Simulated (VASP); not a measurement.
Wanted: the native input for a VASP 6.6.1 run.

* Task: single point
* Functional: PBEsol
* Potentials or basis: VASP PAW PBE potentials, release 64 (Ba_sv, Te)
* Cutoff: 520 eV
* k mesh: 6 × 6 × 6
* Occupations: gaussian, width 0.01 eV
* Spin: non-collinear spin, zero start, spin-orbit coupling
* Starting moments: [[0.0, 0.0, 0.0], [0.0, 0.0, 0.0]] μB
* Dipole correction: no
* Further INCAR settings: ALGO = Normal; EDIFF = 1e-07; NBANDS = 28

The structure of BaTe lies in POSCAR:

```
BaTe
1.0
    3.4366577597      3.4366577597      0.0000000000
   -3.4366577597      3.4366577597      0.0000000000
    0.0000000000      3.4366577597      3.4787734034
Ba Te
1 1
Direct
    0.0000000000      0.0000000000      0.0000000000
    0.5000000000      0.5000000000      0.0000000000
```

This cell differs from its parent crystal: film at in-plane strain -0.01.

These files were run (other wordings do the same):

INCAR

```
  PREC = Accurate
  ENCUT = 520
  EDIFF = 1E-7
  ISMEAR = 0
  SIGMA = 0.01
  LREAL = False
  LASPH = True
  NELM = 150
  ALGO = Normal
  ISIF = 2
  LWAVE = False
  LCHARG = False
  MAGMOM = 0 0 0 0 0 0
  LORBIT = 11
  LSORBIT = True
  GGA_COMPAT = False
  LORBMOM = True
  GGA = PS
  NBANDS = 28
```

KPOINTS

```
regular mesh
0
Gamma
  6 6 6
```

Potentials or basis: VASP PAW PBE potentials, release 64 (Ba_sv, Te).

Command:

```bash
$ cat potpaw_PBE.64/Ba_sv/POTCAR potpaw_PBE.64/Te/POTCAR > POTCAR
$ mpirun -np 1 vasp_ncl > vasp.out
```

It gave:

```json
{
  "Pressure": "1.0 GPa",
  "Net moment": "0.00 μB per cell",
  "Valence electrons inside the program's atomic spheres": "Ba 7.90; Te 3.48"
}
```

Caveat: the cell differs from its parent crystal (film at in-plane strain -0.01); the PAW data sets were made with another functional, which shifts forces and pressure a little.

It took 4.9 min on 1 thread of Oxide Virtual Turin-like Processor, with other jobs on the host, peak memory 0.41 GiB.
